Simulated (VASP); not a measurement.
**TiCo2: single point with PBEsol**

Crystal: TiCo2.

```
CELL_PARAMETERS angstrom
0.00000 3.19701 3.19701
3.19701 0.00000 3.19701
3.19701 3.19701 0.00000
ATOMIC_POSITIONS crystal
Ti 0.50000 0.50000 0.50000
Ti 0.75000 0.75000 0.75000
Co 0.12500 0.12500 0.12500
Co 0.62500 0.12500 0.12500
Co 0.12500 0.12500 0.62500
Co 0.12500 0.62500 0.12500
```

| Quantity | Value |
| --- | --- |
| Program | VASP 6.6.1 |
| Task | single point |
| Functional | PBEsol |
| Potentials or basis | VASP PAW PBE potentials, release 64 (Ti_sv, Co) |
| Cutoff | 550 eV |
| k mesh | 10 × 10 × 10 |
| Occupations | gaussian, width 0.1 eV |
| Spin | no spin polarisation |
| Dipole correction | no |
| Second try | not_converged |
| Further INCAR settings | ALGO = All; EDIFF = 1e-06; NBANDS = 39 |

| Item | Value |
| --- | --- |
| Pressure | 18.9 GPa |
| Band gap on the k mesh | zero (bands 30 and 31 overlap by 0.86 eV) |

Levels at points of the mesh, in eV from the Fermi level:
```
           k point  band 27  band 28  band 29  band 30  band 31  band 32  band 33  band 34
(0.00, 0.00, 0.00)    -0.72    -0.72    -0.64    -0.64    -0.64     0.95     0.95     0.95
(0.50, 0.00, 0.00)    -0.71    -0.42    -0.42     0.10     0.10     0.61     0.61     0.95
(0.50, 0.50, 0.00)    -0.65    -0.65    -0.60    -0.60    -0.03    -0.03     1.00     1.00
```

Run time: 3.2 min on 4 MPI ranks on AMD EPYC 7R43 64-Core Processor (Zen 3) (shared host), peak memory 0.35 GiB a rank.

Caveat: the cell stands under pressure; the PAW data sets were made with another functional, which shifts forces and pressure a little; the run has no spin polarisation. Spin polarisation is off, so any magnetic state and its effect on volume and gap are missing.
